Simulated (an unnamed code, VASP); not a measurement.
Cu3O2 in VASP and in the unnamed code

```
Cu O
1.0
    -1.97235    1.97235    3.76860
     1.97235   -1.97235    3.76860
     1.97235    1.97235   -3.76860
Cu O
3 2
Cartesian
  1.9724 0.0000 1.8843
  0.0000 1.9724 1.8843
  0.0000 0.0000 0.0000
  1.9724 0.0000 0.0000
  0.0000 1.9724 0.0000
```

Alike in both runs: task single point; functional PBE; k mesh 14 × 14 × 14; occupations gaussian, width 0.15 eV; no spin polarisation.

|  | VASP | unnamed code |
| --- | --- | --- |
| version | VASP 6.6.1 | unnamed code |
| potentials or method | VASP PAW PBE potentials, release 64 (Cu, O) | scalar-relativistic, plane waves, PAW |
| plane-wave cutoff (eV) | 520 | 520 |
| valence electrons in the cell | 45 | 69 |

The unnamed code gave:

| Item | Value |
| --- | --- |
| gap on the k mesh at the Fermi level (eV) | none |
| pressure (GPa) | 0.7 |
| traceless stress, the component that is largest in VASP (GPa) | -7.88 |

Question: Which values does VASP return?

Answer: gap on the k mesh at the Fermi level (eV): none; pressure (GPa): 1.3; traceless stress, the component that is largest in VASP (GPa): -7.41.

A gap of «none» marks a metal or a gap that the smearing closes. VASP's potentials hold 45 valence electrons a cell and the unnamed code's 69, so a difference there can come from the potentials and not from the codes.

Cost of the runs:

|  | VASP | unnamed code |
| --- | --- | --- |
| wall time | not given | 19 s |
| run on | 1 core | 4 threads |
| processor | Intel Xeon 8259CL | Arm Neoverse V2 |
| launch command | `mpirun -np 1 vasp_std > vasp.out` | `dft run input.yaml --threads 4 --pin off --max-ram 8192MiB --backend cpu --events-out ev --progress --plain --runs-dir out` |

Each run was timed once on a host shared with other jobs, which can slow it. A run may also have computed things that aren't shown. The unnamed code was a development build.
